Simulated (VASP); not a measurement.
# Sb (I4/mmm) in VASP: further runs

Sb is run at these levels: PBE; tasks: single point.

Program: VASP 6.6.1. These are calculated values, not measurements. Logs are shortened: lines on timing, memory, paths and dates and some standing lists are left out, and cuts for length are marked.

## Step 1: The cell of the first run

Symmetry: I4/mmm, No. 139, tetragonal system. The conventional cell has a = 3.153 Å, b = 3.153 Å, c = 5.424 Å, α = 90.00°, β = 90.00°, γ = 90.00°. Within 4.1 Å of Sb (site symmetry 4/mmm) lie 12 Sb at 3.15 to 3.51 Å.

## Step 2: Single point, PBE

Contents of INCAR:

```
SYSTEM = Sb
ALGO = Normal
EDIFF = 1E-6
ENCUT = 500
GGA = PE
GGA_COMPAT = .FALSE.
ISIF = 2
ISMEAR = -1
ISYM = 0
LASPH = .TRUE.
LCHARG = .FALSE.
LREAL = .FALSE.
LWAVE = .FALSE.
NBANDS = 8
NELM = 120
PREC = Accurate
SIGMA = 0.02
```

Contents of KPOINTS:

```
k-points
0
G
  15 15 19
  0 0 0
```

Contents of POSCAR:

```
Sb
1.0
   -1.5765401831      1.5765401831      2.7119384313
    1.5765401831     -1.5765401831      2.7119384313
    1.5765401831      1.5765401831     -2.7119384313
Sb
1
Direct
    0.0000000000      0.0000000000      0.0000000000
```

Potentials or basis: VASP PAW PBE potentials, release 64 (Sb).

The run is started by

```sh
$ cat potpaw_PBE.64/Sb/POTCAR > POTCAR
$ mpirun -np 1 vasp_std > vasp.out
```

OUTCAR:

```text
SYSTEM = Sb
   EDIFF = 1E-6
   ENCUT = 500
   GGA = PE
   ISIF = 2
   ISMEAR = -1
   ISYM = 0
   LASPH = .TRUE.
   LREAL = .FALSE.
   NELM = 120
   PREC = Accurate

 ion  position               nearest neighbor table
   1  0.000  0.000  0.000-

IMPORTANT INFORMATION: All symmetrisations will be switched off!
NOSYMM: (Re-)initialisation of all symmetry stuff for point group C_1.

----------------------------------------------------------------------------------------

                                     Primitive cell

  volume of cell :      26.9619

  direct lattice vectors                    reciprocal lattice vectors
    -1.576540183  1.576540183  2.711938431     0.000000000  0.317150178  0.184369967
     1.576540183 -1.576540183  2.711938431     0.317150178  0.000000000  0.184369967
     1.576540183  1.576540183 -2.711938431     0.317150178  0.317150178  0.000000000

  length of vectors
     3.510778824  3.510778824  3.510778824     0.366846726  0.366846726  0.448518083

  position of ions in fractional coordinates (direct lattice)
     0.000000000  0.000000000  0.000000000

  ion indices of the primitive-cell ions
   primitive index   ion index
                 1           1

----------------------------------------------------------------------------------------

 KPOINTS: k-points

Automatic generation of k-mesh.
 Grid dimensions read from file:
 generate k-points for:   15   15   19

 Generating k-lattice:

  Cartesian coordinates                     Fractional coordinates (reciprocal lattice)
     0.000000000  0.021143345  0.012291331     0.066666667 -0.000000000  0.000000000
     0.021143345  0.000000000  0.012291331    -0.000000000  0.066666667  0.000000000
     0.016692115  0.016692115  0.000000000     0.000000000  0.000000000  0.052631579

  Length of vectors
     0.024456448  0.024456448  0.023606215

  Shift w.r.t. Gamma in fractional coordinates (k-lattice)
     0.000000000  0.000000000  0.000000000

 -----------------------------------------------------------------------------
|                                                                             |
|           W    W    AA    RRRRR   N    N  II  N    N   GGGG   !!!           |
|           W    W   A  A   R    R  NN   N  II  NN   N  G    G  !!!           |
|           W    W  A    A  R    R  N N  N  II  N N  N  G       !!!           |
|           W WW W  AAAAAA  RRRRR   N  N N  II  N  N N  G  GGG   !            |
|           WW  WW  A    A  R   R   N   NN  II  N   NN  G    G                |
|           W    W  A    A  R    R  N    N  II  N    N   GGGG   !!!           |
|                                                                             |
|     Your reciprocal lattice and k-lattice belong to different lattice       |
|     classes:                                                                |
|                                                                             |
|        The reciprocal lattice is body-centered tetragonal,                  |
|        whereas your k-lattice is base-centered monoclinic.                  |
|                                                                             |
|     Results are often still useful ...                                      |
|                                                                             |
 -----------------------------------------------------------------------------

 WARNING: IBZKPT: internal override: KBLOWUP is changed to .FALSE.
      ... skipping the blow-up phase ...

 Subroutine IBZKPT returns following result:
 ===========================================

 Found   2138 irreducible k-points:

 Following reciprocal coordinates:
            Coordinates               Weight
  0.000000  0.000000  0.000000      1.000000
  0.066667  0.000000  0.000000      2.000000
  0.133333  0.000000  0.000000      2.000000
  0.200000  0.000000 -0.000000      2.000000
  0.266667  0.000000  0.000000      2.000000
  0.333333  0.000000 -0.000000      2.000000
[... 16 lines left out ...]
 -0.066667  0.066667  0.000000      2.000000
  0.000000  0.133333  0.000000      2.000000
 [... further k-points ...]
   k-points           NKPTS =   2138   k-points in BZ     NKDIM =   2138   number of bands    NBANDS=      8
   number of dos      NEDOS =    301   number of ions     NIONS =      1
   total plane-waves  NPLWV =  21952
   dimension x,y,z NGX =    28 NGY =   28 NGZ =   28
   dimension x,y,z NGXF=    56 NGYF=   56 NGZF=   56
   ions per type =               1
   NGX,Y,Z   is equivalent  to a cutoff of  13.26, 13.26, 13.26 a.u.
   NGXF,Y,Z  is equivalent  to a cutoff of  26.52, 26.52, 26.52 a.u.
 SYSTEM =  Sb
   PREC   = accura    normal or accurate (medium, high low for compatibility)
   ISTART =      0    job   : 0-new  1-cont  2-samecut
   ICHARG =      2    charge: 1-file 2-atom 10-const
   ISPIN  =      1    spin polarized calculation?
   LNONCOLLINEAR =      F non collinear calculations
   LSORBIT =      F    spin-orbit coupling
   LASPH  =      T    aspherical Exc in radial PAW
   ENCUT  =  500.0 eV  36.75 Ry    6.06 a.u.   6.40  6.40  6.40*2*pi/ulx,y,z
   NELM   =    120;   NELMIN=  2; NELMDL= -5     # of ELM steps
   EDIFF  = 0.1E-05   stopping-criterion for ELM
   LREAL  =      F    real-space projection
   EDIFFG = 0.1E-04   stopping-criterion for IOM
   NSW    =      0    number of steps for IOM
   IBRION =     -1    ionic relax: 0-MD 1-quasi-New 2-CG
   NFREE  =      0    steps in history (QN), initial steepest desc. (CG)
   ISIF   =      2    stress and relaxation
   ISYM   =      0    0-nonsym 1-usesym 2-fastsym
   POTIM  = 0.5000    time-step for ionic-motion
   TEBEG  =    0.0;   TEEND  =   0.0 temperature during run
   PSTRESS=    0.0 pullay stress
   NELECT =       5.0000    total number of electrons
   NUPDOWN=      -1.0000    fix difference up-down
   EMIN   =  10.00;   EMAX   =-10.00  energy-range for DOS
   EFERMI =   0.00;   METHOD = LEGACY
   ISMEAR =    -1;   SIGMA  =   0.02  broadening in eV -4-tet -1-fermi 0-gaus
   EFERMI_NEDOS =   21; number of points for ismear=-14 and -15
   IALGO  =     38    algorithm
   IMIX   =      4    mixing-type and parameters
     AMIX     =   0.40;   BMIX     =  1.00
     AMIX_MAG =   1.60;   BMIX_MAG =  1.00
  volume/ion in A,a.u.               =      26.96       181.95
  Fermi-wavevector in a.u.,A,eV,Ry     =   0.933573  1.764197 11.858269  0.871558
  Thomas-Fermi vector in A             =   2.060288
   LORBIT       =      0    0 simple, 1 ext, 2 COOP (PROOUT), +10 PAW based schemes
   GGA     = PE    functional components
   LHFCALC =     F    Hartree Fock is set to
   AEXX    =    0.0000 exact exchange contribution
   IVDW    =     0    specifies the selected vdW correction
   LEPSILON=     F    determine dielectric tensor
   LRPA    =     F    only Hartree local field effects (RPA)
 non-spin polarized calculation
  energy-cutoff  :      500.00
  volume of cell :       26.96
 maximum number of plane-waves:       704
 NGX is ok and might be reduce to    28

 number of electron       5.0000000 magnetization

 Free energy of the ion-electron system (eV)
  ---------------------------------------------------
  ext. energy  EPLUGINS =         0.00000000
  ---------------------------------------------------
  free energy    TOTEN  =        -3.83626338 eV

  energy without entropy =       -3.83525411  energy(sigma->0) =       -3.83575875

 E-fermi :   8.5350     XC(G=0): -10.2150

 val. band max:        8.5324003071   @ k =  -0.2000  -0.4000   0.0526
 cond. band min:       8.5350707366   @ k =  -0.0667  -0.1333   0.3158
 fundamental gap:      0.0026704295
 Fermi energy:         8.5349958442

 k-point     1 :       0.0000    0.0000    0.0000
  band No.  band energies     occupation
      1      -4.4333      2.00000
      2      13.1602      0.00000
      3      13.9473      0.00000
      4      13.9508      0.00000
      5      17.8688      0.00000
      6      19.1548      0.00000
      7      19.1588      0.00000
      8      19.2485      0.00000

 k-point     2 :       0.0667    0.0000    0.0000
  band No.  band energies     occupation
      1      -4.3441      2.00000
      2      12.7639      0.00000
      3      13.2943      0.00000
      4      13.9290      0.00000
      5      17.8617      0.00000
      6      18.2365      0.00000
      7      19.0485      0.00000
      8      19.3950      0.00000

 k-point     3 :       0.1333    0.0000    0.0000
  band No.  band energies     occupation
      1      -4.0772      2.00000
      2      11.1844      0.00000
      3      12.5888      0.00000
      4      13.8823      0.00000
      5      16.9529      0.00000
      6      18.1227      0.00000
      7      19.5577      0.00000
      8      19.8030      0.00000

 k-point     4 :       0.2000    0.0000   -0.0000
  band No.  band energies     occupation
      1      -3.6359      2.00000
      2       9.2260      0.00000
      3      11.9401      0.00000
      4      13.8375      0.00000
      5      16.1657      0.00000
      6      17.9534      0.00000
      7      20.3584      0.00000
      8      20.5195      0.00000

 k-point     5 :       0.2667    0.0000    0.0000
  band No.  band energies     occupation
      1      -3.0280      2.00000
      2       7.2874      2.00000
      3      11.3362      0.00000
      4      13.8179      0.00000
      5      15.5502      0.00000
      6      17.8930      0.00000
      7      20.5526      0.00000
      8      21.4551      0.00000
[... 177 lines left out ...]
 k-point    22 :      -0.1333    0.0667    0.0000
  band No.  band energies     occupation
      1      -4.0759      2.00000
      2      11.6692      0.00000
      3      12.5296      0.00000
      4      13.4484      0.00000
      5      16.9359      0.00000
      6      18.3759      0.00000
      7      19.3286      0.00000
      8      19.8325      0.00000

 k-point    23 :      -0.0667    0.0667    0.0000
  band No.  band energies     occupation
      1      -4.2990      2.00000
      2      12.9138      0.00000
      3      13.2175      0.00000
      4      13.4097      0.00000
      5      17.6213      0.00000
      6      18.7316      0.00000
      7      18.7359      0.00000
      8      19.2240      0.00000

 k-point    24 :       0.0000    0.1333    0.0000
  band No.  band energies     occupation
      1      -4.0772      2.00000
      2      11.1844      0.00000
      3      12.5888      0.00000
      4      13.8823      0.00000
      5      16.9529      0.00000
      6      18.1227      0.00000
      7      19.5577      0.00000
      8      19.8030      0.00000

 [... further k-points ...]

------------------------ aborting loop because EDIFF is reached ----------------------------------------

  FORCE on cell =-STRESS in cart. coord.  units (eV):
  Direction    XX          YY          ZZ          XY          YZ          ZX
  --------------------------------------------------------------------------------------
  -------------------------------------------------------------------------------------
  Total        0.3262332      0.3262329      0.2466019      0.0408958     -0.0029517     -0.0029521
  in kB       19.3860292     19.3860119     14.6540333      2.4301829     -0.1754029     -0.1754246
  external PRESSURE =      17.8086915 kB  Pullay stress =       0.0000000 kB

 VOLUME and BASIS-vectors are now :
 -----------------------------------------------------------------------------
  energy-cutoff  :      500.00
  volume of cell :       26.96
      direct lattice vectors                 reciprocal lattice vectors
    -1.576540183  1.576540183  2.711938431     0.000000000  0.317150178  0.184369967
     1.576540183 -1.576540183  2.711938431     0.317150178  0.000000000  0.184369967
     1.576540183  1.576540183 -2.711938431     0.317150178  0.317150178  0.000000000

 POSITION                                       TOTAL-FORCE (eV/Angst)
 -----------------------------------------------------------------------------------
      0.00000      0.00000      0.00000        -0.000000      0.000000     -0.000000
 -----------------------------------------------------------------------------------
    total drift:                               -0.000000      0.000000     -0.000000

  FREE ENERGIE OF THE ION-ELECTRON SYSTEM (eV)
  ---------------------------------------------------
  free  energy   TOTEN  =        -3.8362633796 eV

  energy  without entropy=       -3.8352541148  energy(sigma->0) =       -3.83575875
```

Run time: 4.5 min. Hardware: 1 thread of Oxide Virtual Turin-like, shared host; peak memory 0.5 GiB.

What came out:

- Free energy: -3.8363 eV
- Pressure: 1.8 GPa
- Band gap on the k mesh: zero (an odd number of electrons rules out a gap without spin polarisation)

Stress tensor (GPa, compression positive):
```
 1.94  0.24 -0.02
 0.24  1.94 -0.02
-0.02 -0.02  1.47
```

Caveat: spin-orbit coupling is left out, which moves the levels of the heavy elements; an odd number of electrons without spin polarisation forces a metal; a magnetic or distorted state may lie lower.

## Step 3: Single point, PBE

Contents of INCAR:

```
PREC = Accurate
ENCUT = 500
EDIFF = 1E-6
ISMEAR = -1
SIGMA = 0.02
LREAL = F
LASPH = T
NELM = 120
ALGO = Normal
ISIF = 2
LWAVE = F
LCHARG = T
GGA = PE
LELF = T
LVHAR = T
NBANDS = 8
ISYM = 0
GGA_COMPAT = F
```

Contents of KPOINTS:

```
regular mesh
0
Gamma
  15 15 19
```

Contents of POSCAR:

```
Sb
1.0
   -1.5610073887      1.5610073887      2.7661771999
    1.5610073887     -1.5610073887      2.7661771999
    1.5610073887      1.5610073887     -2.7661771999
Sb
1
Direct
    0.0000000000      0.0000000000      0.0000000000
```

Potentials or basis: VASP PAW PBE potentials, release 64 (Sb).

The run is started by

```sh
$ cat potpaw_PBE.64/Sb/POTCAR > POTCAR
$ mpirun -np 1 vasp_std > vasp.out
```

Run time: 6.9 min. Hardware: 1 thread of Oxide Virtual Turin-like, shared host; peak memory 0.5 GiB.

The run converged. Its results:

```
Free energy            : -3.8334 eV
Pressure               : 2.1 GPa
Band gap on the k mesh : zero (an odd number of electrons rules out a gap without spin polarisation)
```

Stress tensor (GPa, compression positive):
```
 2.49  0.19 -0.05
 0.19  2.49 -0.05
-0.05 -0.05  1.43
```

Levels at points of the mesh, in eV from the Fermi level:
```tsv
k point	band 1	band 2	band 3	band 4	band 5	band 6
(0.00, 0.00, 0.00)	-12.99	4.32	5.46	5.46	9.28	9.98
```

Caveat: spin-orbit coupling is left out, which moves the levels of the heavy elements; an odd number of electrons without spin polarisation forces a metal; a magnetic or distorted state may lie lower.
